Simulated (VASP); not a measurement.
**Si3C3N8: relaxation of cell and atoms with PBE**

The system is Si3C3N8.

```
CELL_PARAMETERS angstrom
7.24160 0.00000 0.00000
-3.62080 6.27141 0.00000
0.00000 0.00000 2.76654
ATOMIC_POSITIONS crystal
Si 0.23108 0.82495 0.50000
Si 0.17505 0.40614 0.50000
Si 0.59386 0.76892 0.50000
C 0.40614 0.23108 0.00000
C 0.82495 0.59386 0.00000
C 0.76892 0.17505 0.00000
N 0.33333 0.66667 0.50000
N 0.66667 0.33333 0.00000
N 0.96919 0.66985 0.50000
N 0.29934 0.96919 0.00000
N 0.66985 0.70066 0.00000
N 0.33015 0.29934 0.50000
N 0.03081 0.33015 0.00000
N 0.70066 0.03081 0.50000
```

| Property | Result |
| --- | --- |
| Program | VASP 6.6.1 |
| Task | relaxation of cell and atoms |
| Functional | PBE |
| Potentials or basis | VASP PAW PBE potentials, release 64 (Si, C, N) |
| Cutoff | 600 eV |
| k mesh | 6 × 6 × 8 |
| Occupations | fermi-dirac, width 0.02 eV |
| Spin | no spin polarisation |
| Dipole correction | no |
| Further INCAR settings | ALGO = Normal; EDIFF = 1e-06; IBRION = 2; EDIFFG = -0.005; NSW = 80; ISIF = 3 |

The relaxed volume is 8.32 Å³/atom. The relaxed cell is a = 7.081 Å, b = 7.081 Å, c = 2.681 Å, α = 90.00°, β = 90.00°, γ = 120.00° and the space group after relaxing (to 0.1 Å) is P-6 (No. 174). The energy gained by relaxing is 297.1 meV/atom and the ionic steps are 34. The pressure after relaxing is 0.0 GPa and the largest force after relaxing is 0.004 eV/Å. The band gap on the k mesh is 2.22 eV (least direct gap 2.40 eV).

Forces in eV/Å, atoms in the order of the input:
```
Si  -0.002  0.002  0.000
Si  -0.001 -0.003  0.000
Si   0.003  0.000  0.000
C    0.001  0.001  0.000
C    0.000 -0.001  0.000
C   -0.001  0.000  0.000
N    0.000  0.000  0.000
N    0.000  0.000  0.000
N    0.001 -0.001  0.000
N   -0.003 -0.002  0.000
N    0.000  0.004  0.000
N    0.000  0.002  0.000
N    0.003 -0.002  0.000
N   -0.002 -0.001  0.000
```

Step by step:
| step | energy change (eV) | largest force (eV/Å) | pressure (GPa) | volume (Å³) |
| --- | --- | --- | --- | --- |
| 1 | 0.0000 | 6.0533 | -6.43 | 125.64 |
| 2 | -0.2529 | 8.6022 | 4.98 | 119.21 |
| 3 | -3.0968 | 3.1301 | -9.31 | 122.17 |
| 4 | -2.6502 | 4.7020 | 17.84 | 112.56 |
| 5 | -3.8591 | 1.6029 | 0.30 | 117.71 |
| 6 | -3.8370 | 2.1902 | -0.04 | 117.42 |
| 7 | -4.0086 | 0.8021 | -0.35 | 117.57 |
| 8 | -4.0520 | 0.6947 | -0.31 | 117.29 |
| 9 | -4.0534 | 0.5316 | -0.33 | 117.33 |
| 10 | -4.0917 | 0.3040 | 0.33 | 116.97 |
| 11 | -4.0924 | 0.3293 | 0.45 | 116.92 |
| 12 | -4.1069 | 0.2781 | 0.11 | 117.05 |
| 13 | -4.1072 | 0.2755 | 0.05 | 117.07 |
| 14 | -4.1206 | 0.2374 | -0.51 | 117.19 |
| 15 | -4.1254 | 0.4232 | -1.11 | 117.31 |
| 16 | -4.1335 | 0.3128 | -0.93 | 117.18 |
| 17 | -4.1419 | 0.2700 | -0.54 | 116.91 |
| 18 | -4.1421 | 0.3307 | -0.45 | 116.85 |
| 19 | -4.1488 | 0.2149 | 0.02 | 116.62 |
| 20 | -4.1525 | 0.1297 | 0.61 | 116.33 |
| 21 | -4.1526 | 0.1473 | 0.73 | 116.27 |
| 22 | -4.1546 | 0.1039 | 0.25 | 116.44 |
| 23 | -4.1553 | 0.0966 | -0.18 | 116.60 |
| 24 | -4.1554 | 0.1069 | -0.26 | 116.63 |
| 25 | -4.1565 | 0.0581 | -0.24 | 116.62 |
| 26 | -4.1568 | 0.1083 | -0.22 | 116.61 |
| 27 | -4.1578 | 0.0615 | -0.09 | 116.54 |
| 28 | -4.1582 | 0.0545 | 0.06 | 116.46 |
| 29 | -4.1582 | 0.0668 | 0.08 | 116.45 |
| 30 | -4.1586 | 0.0258 | 0.07 | 116.43 |
| 31 | -4.1586 | 0.0290 | 0.07 | 116.42 |
| 32 | -4.1587 | 0.0088 | -0.01 | 116.45 |
| 33 | -4.1587 | 0.0075 | -0.02 | 116.45 |
| 34 | -4.1587 | 0.0039 | -0.01 | 116.44 |

Final structure:
```
Si C N
1.0
     7.08126    0.00000    0.00000
    -3.54063    6.13255    0.00000
     0.00000    0.00000    2.68144
Si C N
3 3 8
Direct
  0.22606 0.83578 0.50000
  0.16422 0.39028 0.50000
  0.60972 0.77394 0.50000
  0.42612 0.23789 0.00000
  0.81177 0.57388 0.00000
  0.76211 0.18823 0.00000
  0.33333 0.66667 0.50000
  0.66667 0.33333 0.00000
  0.94878 0.63641 0.50000
  0.30291 0.00387 0.00000
  0.70096 0.69709 0.00000
  0.36359 0.31237 0.50000
  0.99613 0.29904 0.00000
  0.68763 0.05122 0.50000
```

Levels at points of the mesh, in eV from the valence-band top:
```csv
k point,band 28,band 29,band 30,band 31,band 32,band 33,band 34,band 35,band 36,band 37
"(0.00, 0.00, 0.00)",-1.23,-1.23,-0.59,-0.35,-0.18,2.22,2.56,2.56,4.78,5.18
"(0.50, 0.00, 0.00)",-1.73,-1.47,-0.65,-0.43,-0.27,2.60,2.63,2.72,4.87,5.15
"(0.00, 0.00, 0.50)",-2.12,-2.12,-1.73,-1.73,-1.38,2.75,2.75,5.16,5.16,5.23
"(0.50, 0.00, 0.50)",-2.12,-1.97,-1.71,-1.49,-1.01,2.50,3.32,4.35,5.31,5.76
```

Run time: 44 min on 1 thread of Intel(R) Xeon(R) 6975P-C (Granite Rapids) (shared host), peak memory 0.42 GiB.

A k mesh can miss the band edges.
